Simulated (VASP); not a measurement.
# In2O (Fd-3m) in VASP: relaxation of cell and atoms with PBE

Aim: the relaxation of cell and atoms of In2O with PBE.

Everything below comes from runs of VASP 6.6.1. Logs are shortened: lines on timing, memory, paths and dates and some standing lists are left out, and cuts for length are marked.

## (1) The cell of the first run

It takes space group Fd-3m (No. 227, cubic). The conventional cell has a = 8.284 Å, b = 8.284 Å, c = 8.284 Å, α = 90.00°, β = 90.00°, γ = 90.00°. Within 3.9 Å of In (site symmetry -3m) lie 6 In at 2.93 Å and 6 O at 3.43 Å. O (site symmetry -43m) has 12 In at 3.43 Å and 4 O at 3.59 Å within 4.5 Å.

The cell was generated, and may not be a known phase.

## (2) Relaxation of cell and atoms, PBE, collinear spin, ferromagnetic start

Contents of INCAR:

```
SYSTEM = In2O
ALGO = Normal
EDIFF = 1E-7
EDIFFG = -0.01
ENCUT = 600
GGA = PE
GGA_COMPAT = .FALSE.
IBRION = 2
ISIF = 3
ISMEAR = 0
ISPIN = 2
KPAR = 4
LASPH = .TRUE.
LCHARG = .FALSE.
LORBIT = 11
LREAL = .FALSE.
LWAVE = .FALSE.
MAGMOM = 0 0 0 0 0.53 0.53
NELM = 200
NELMIN = 4
NSW = 100
PREC = Accurate
SIGMA = 0.1
```

Contents of KPOINTS:

```
k-points
0
G
  8 8 8
  0 0 0
```

Contents of POSCAR:

```
In2O
1.0
    0.0000000000      4.1421348478      4.1421348478
    4.1421348478      0.0000000000      4.1421348478
    4.1421348478      4.1421348478      0.0000000000
In O
4 2
Direct
    0.1250000000      0.1250000000      0.1250000000
    0.6250000000      0.1250000000      0.1250000000
    0.1250000000      0.1250000000      0.6250000000
    0.1250000000      0.6250000000      0.1250000000
    0.5000000000      0.5000000000      0.5000000000
    0.7500000000      0.7500000000      0.7500000000
```

Potentials or basis: VASP PAW PBE potentials, release 64 (In_d, O).

Command:

```bash
cat potpaw_PBE.64/In_d/POTCAR potpaw_PBE.64/O/POTCAR > POTCAR
mpirun -np 4 vasp_std > vasp.out
```

OUTCAR:

```text
SYSTEM = In2O
   EDIFF = 1E-7
   EDIFFG = -0.01
   ENCUT = 600
   GGA = PE
   IBRION = 2
   ISIF = 3
   ISMEAR = 0
   ISPIN = 2
   LASPH = .TRUE.
   LORBIT = 11
   LREAL = .FALSE.
   NELM = 200
   NELMIN = 4
   NSW = 100
   PREC = Accurate

 ion  position               nearest neighbor table
   1  0.125  0.125  0.125-   2 2.93   3 2.93   4 2.93   3 2.93   4 2.93   2 2.93
   2  0.625  0.125  0.125-   1 2.93   3 2.93   4 2.93   1 2.93   3 2.93   4 2.93
   3  0.125  0.125  0.625-   1 2.93   1 2.93   2 2.93   4 2.93   4 2.93   2 2.93
   4  0.125  0.625  0.125-   1 2.93   3 2.93   1 2.93   2 2.93   3 2.93   2 2.93
   5  0.500  0.500  0.500-
   6  0.750  0.750  0.750-

  LATTYP: Found a face centered cubic cell.
 ALAT       =     8.2842696956

  Lattice vectors:

 A1 = (   0.0000000000,   4.1421348478,   4.1421348478)
 A2 = (   4.1421348478,   0.0000000000,   4.1421348478)
 A3 = (   4.1421348478,   4.1421348478,   0.0000000000)

Analysis of symmetry for initial positions (statically):
=====================================================================
 Subroutine PRICEL returns:
 Original cell was already a primitive cell.

 Routine SETGRP: Setting up the symmetry group for a
 face centered cubic supercell.

 Subroutine GETGRP returns: Found 48 space group operations
 (whereof 24 operations were pure point group operations)
 out of a pool of 48 trial point group operations.

The static configuration has the point symmetry T_d .
 The point group associated with its full space group is O_h .

Analysis of symmetry for dynamics (positions and initial velocities):
=====================================================================
 Subroutine PRICEL returns:
 Original cell was already a primitive cell.

 Routine SETGRP: Setting up the symmetry group for a
 face centered cubic supercell.

 Subroutine GETGRP returns: Found 48 space group operations
 (whereof 24 operations were pure point group operations)
 out of a pool of 48 trial point group operations.

The dynamic configuration has the point symmetry T_d .
 The point group associated with its full space group is O_h .

Analysis of structural, dynamic, and magnetic symmetry:
=====================================================================
 Subroutine PRICEL returns:
 Original cell was already a primitive cell.

 Routine SETGRP: Setting up the symmetry group for a
 face centered cubic supercell.

 Subroutine GETGRP returns: Found 48 space group operations
 (whereof 24 operations were pure point group operations)
[... 149 lines left out ...]

 number of electron      63.9999988 magnetization       0.0001059

 number of electron      63.9999988 magnetization      -0.0001058

 Free energy of the ion-electron system (eV)
  ---------------------------------------------------
  ext. energy  EPLUGINS =         0.00000000
  ---------------------------------------------------
  free energy    TOTEN  =       -16.49256491 eV

  energy without entropy =      -16.46702001  energy(sigma->0) =      -16.47979246

 E-fermi :   4.0825     XC(G=0):  -9.4506

 val. band max:        4.0811590201   @ k =   0.3750   0.3750   0.0000
 cond. band min:       4.1281550768   @ k =   0.3750   0.0000   0.0000
 fundamental gap:      0.0469960567
 Fermi energy:         4.0825152789

 spin component 1

 k-point     1 :       0.0000    0.0000    0.0000
  band No.  band energies     occupation
      1     -11.2741      1.00000
      2     -10.9965      1.00000
      3     -10.9079      1.00000
      4     -10.9079      1.00000
      5     -10.9079      1.00000
      6     -10.8450      1.00000
[... 997 lines left out ...]
     38       8.9367      0.00000
     39       9.1407      0.00000

 [... further k-points ...]

 spin component 2

 k-point     1 :       0.0000    0.0000    0.0000
  band No.  band energies     occupation
      1     -11.2741      1.00000
      2     -10.9966      1.00000
      3     -10.9079      1.00000
      4     -10.9079      1.00000
      5     -10.9079      1.00000
      6     -10.8450      1.00000
[... 997 lines left out ...]
     38       8.9367      0.00000
     39       9.1407      0.00000

 [... further k-points ...]

------------------------ aborting loop because EDIFF is reached ----------------------------------------

  FORCE on cell =-STRESS in cart. coord.  units (eV):
  Direction    XX          YY          ZZ          XY          YZ          ZX
  --------------------------------------------------------------------------------------
  -------------------------------------------------------------------------------------
  Total       -0.0025603     -0.0025603     -0.0025603      0.0000000      0.0000000      0.0000000
  in kB       -0.0288600     -0.0288600     -0.0288600      0.0000000      0.0000000      0.0000000
  external PRESSURE =      -0.0288600 kB  Pullay stress =       0.0000000 kB

 VOLUME and BASIS-vectors are now :
 -----------------------------------------------------------------------------
  energy-cutoff  :      600.00
  volume of cell :      142.14
      direct lattice vectors                 reciprocal lattice vectors
     0.000000000  4.142134848  4.142134848    -0.120710701  0.120710701  0.120710701
     4.142134848  0.000000000  4.142134848     0.120710701 -0.120710701  0.120710701
     4.142134848  4.142134848  0.000000000     0.120710701  0.120710701 -0.120710701

 POSITION                                       TOTAL-FORCE (eV/Angst)
 -----------------------------------------------------------------------------------
      1.03553      1.03553      1.03553        -0.000000     -0.000000      0.000000
      1.03553      3.10660      3.10660        -0.000000      0.000000      0.000000
      3.10660      3.10660      1.03553        -0.000000      0.000000      0.000000
      3.10660      1.03553      3.10660        -0.000000     -0.000000      0.000000
      4.14213      4.14213      4.14213         0.000000      0.000000      0.000000
      6.21320      6.21320      6.21320        -0.000000     -0.000000     -0.000000
 -----------------------------------------------------------------------------------
    total drift:                                0.000000      0.000000      0.000000

  FREE ENERGIE OF THE ION-ELECTRON SYSTEM (eV)
  ---------------------------------------------------
  free  energy   TOTEN  =       -16.4925649068 eV

  energy  without entropy=      -16.4670200108  energy(sigma->0) =      -16.47979246

 reached required accuracy - stopping structural energy minimisation

 total charge

# of ion       s       p       d       tot
------------------------------------------
    1        1.035   0.464   9.862  11.361
    2        1.035   0.464   9.862  11.361
    3        1.035   0.464   9.862  11.361
    4        1.035   0.464   9.862  11.361
    5        1.595   3.099   0.000   4.694
    6        1.595   3.099   0.000   4.694
--------------------------------------------------
tot          7.329   8.055  39.447  54.831

 magnetization (x)

# of ion       s       p       d       tot
------------------------------------------
    1       -0.000   0.000   0.000   0.000
    2       -0.000   0.000   0.000   0.000
    3       -0.000   0.000   0.000   0.000
    4       -0.000   0.000   0.000   0.000
    5       -0.000  -0.000   0.000  -0.000
    6       -0.000  -0.000   0.000  -0.000
--------------------------------------------------
tot         -0.000  -0.000   0.000  -0.000
```

OSZICAR:

```text
N       E                     dE             d eps       ncg     rms          rms(c)
DAV:   1     0.748689440042E+03    0.74869E+03   -0.33052E+04  4524   0.235E+03
DAV:   2     0.104525791141E+03   -0.64416E+03   -0.62550E+03  4538   0.577E+02
DAV:   3    -0.140363873436E+02   -0.11856E+03   -0.10988E+03  5855   0.229E+02
[... 16 lines left out ...]
DAV:  20    -0.164925651996E+02    0.33754E-05   -0.97971E-06  6658   0.185E-02    0.641E-03
DAV:  21    -0.164925652453E+02   -0.45718E-07   -0.13715E-06  5208   0.737E-03    0.318E-03
DAV:  22    -0.164925650976E+02    0.14773E-06   -0.81254E-08  2941   0.171E-03    0.249E-03
DAV:  23    -0.164925649762E+02    0.12141E-06   -0.74390E-08  2942   0.180E-03    0.117E-03
DAV:  24    -0.164925649068E+02    0.69344E-07   -0.35627E-08  2689   0.113E-03
   1 F= -.16492565E+02 E0= -.16479792E+02  d E =-.164926E+02  mag=    -0.0001
```

It took 2.7 min on 4 MPI ranks of Intel Xeon 6975P-C (Granite Rapids), shared host; peak memory 0.56 GiB.

What came out:

- Free energy: -16.4926 eV
- Pressure after relaxing: 0.0 GPa
- Band gap on the k mesh: zero (filled and empty bands overlap)
- Net moment: 0.00 μB per cell
- Valence electrons inside the program's atomic spheres: In 11.36; O 4.69

Final structure:
```yaml
crystal:
  lattice:
    - [0.00000, 4.14213, 4.14213]
    - [4.14213, 0.00000, 4.14213]
    - [4.14213, 4.14213, 0.00000]
  atoms:
    - { symbol: In, position: [0.12500, 0.12500, 0.12500] }
    - { symbol: In, position: [0.62500, 0.12500, 0.12500] }
    - { symbol: In, position: [0.12500, 0.12500, 0.62500] }
    - { symbol: In, position: [0.12500, 0.62500, 0.12500] }
    - { symbol: O, position: [0.50000, 0.50000, 0.50000] }
    - { symbol: O, position: [0.75000, 0.75000, 0.75000] }
```

Caveat: the relaxation stopped at its first step, so nothing moved; spin-orbit coupling is left out, which moves the levels of the heavy elements.

The gap in the log of VASP goes by the Fermi energy; the results here count the filled bands.